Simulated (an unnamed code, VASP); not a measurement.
One calculation of Ag, two programs

```
Ag
1.0
     0.00000    2.00074    2.00074
     2.00074    0.00000    2.00074
     2.00074    2.00074    0.00000
Ag
1
Direct
  0.00000 0.00000 0.00000
```

Alike in both runs: task relaxation of cell and atoms; functional LDA; k mesh 26 × 26 × 26; occupations fermi-dirac, width 0.15 eV; no spin polarisation.

|  | VASP | unnamed code |
| --- | --- | --- |
| version | VASP 6.6.1 | unnamed code |
| potentials or method | VASP PAW LDA potentials, release 64 (Ag) | scalar-relativistic, plane waves, PAW |
| plane-wave cutoff (eV) | 600 | 420 |
| valence electrons in the cell | 11 | 19 |

|  | VASP | unnamed code | unnamed code less VASP |
| --- | --- | --- | --- |
| gap on the k mesh at the Fermi level, each at its own relaxed structure (eV) | none | none | - |
| relaxed volume (Å³/atom) | 16.03 | 16.02 | -0.008 |
| relaxed length of the cell vector where the two differ most in proportion (Å) | 2.830 | 2.830 | -0.0005 |

The unnamed code warns that its potentials were made for another functional, while VASP's fit it. LDA's correlation is that of Perdew and Zunger in VASP and of Perdew and Wang (1992) in the unnamed code. A gap of «none» marks a metal or a gap that the smearing closes. VASP's potentials hold 11 valence electrons a cell and the unnamed code's 19, so a difference there can come from the potentials and not from the codes.

Cost of the runs:

- unnamed code: 7.3 s of wall time on 4 threads of an Arm Neoverse V1, started by `dft run input.yaml --threads 4 --pin off --max-ram 10240MiB --backend cpu --events-out ev --progress --plain --runs-dir out`.

Each time is that of a single run on a shared host, so it is rough. The unnamed code's time covers its whole relaxation, of 4 steps. The unnamed code was a development build.
